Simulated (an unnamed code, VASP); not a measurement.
Two plane-wave programs on KF

```xyz
2
Lattice="3.2598 -0.0223 0.0232 -0.0221 3.2592 -0.0076 0.0231 -0.0077 3.2595" Properties=species:S:1:pos:R:3 pbc="T T T"
K     0.0008   -0.0009    0.0003
F     1.6296    1.6155    1.6373
```

Change from the starting cell: cell sheared at random, sigma 0.01, atoms nudged by 0.01 Å; relaxed back.

Alike in both runs: functional PBE; k mesh 8 × 8 × 8; occupations gaussian, width 0.05 eV; no spin polarisation.

The unnamed code relaxed the structure, and its values are those at the end. VASP's run is a single point on that final structure, the one shown.

|  | VASP | unnamed code |
| --- | --- | --- |
| version | VASP 6.6.1 | unnamed code |
| potentials or method | VASP PAW PBE potentials, release 64 (K_sv, F) | scalar-relativistic, plane waves, PAW |
| plane-wave cutoff (eV) | 520 | 420 |
| valence electrons in the cell | 16 | 16 |

|  | VASP | unnamed code | unnamed code less VASP |
| --- | --- | --- | --- |
| gap on the k mesh at the Fermi level (eV) | 6.25 | 6.27 | +0.017 |
| least direct gap on the mesh (eV) | 6.30 | 6.32 | +0.016 |
| pressure (GPa) | 0.0 | 0.0 | +0.01 |

Cost of the runs:

|  | unnamed code | VASP |
| --- | --- | --- |
| wall time | 20 s | not given |
| run on | 4 threads | 1 core |
| processor | Arm Neoverse N1 | Intel Xeon 6975P-C (Granite Rapids) |
| launch command | `dft run input.yaml --threads 4 --pin off --max-ram 5120MiB --backend cpu --events-out ev --progress --plain --runs-dir out` | `mpirun -np 1 vasp_std > vasp.out` |

Each time is that of a single run on a shared host, so it is rough. The unnamed code's time covers its whole relaxation, of 4 steps. The unnamed code was a development build. These times show the scale of the cost.
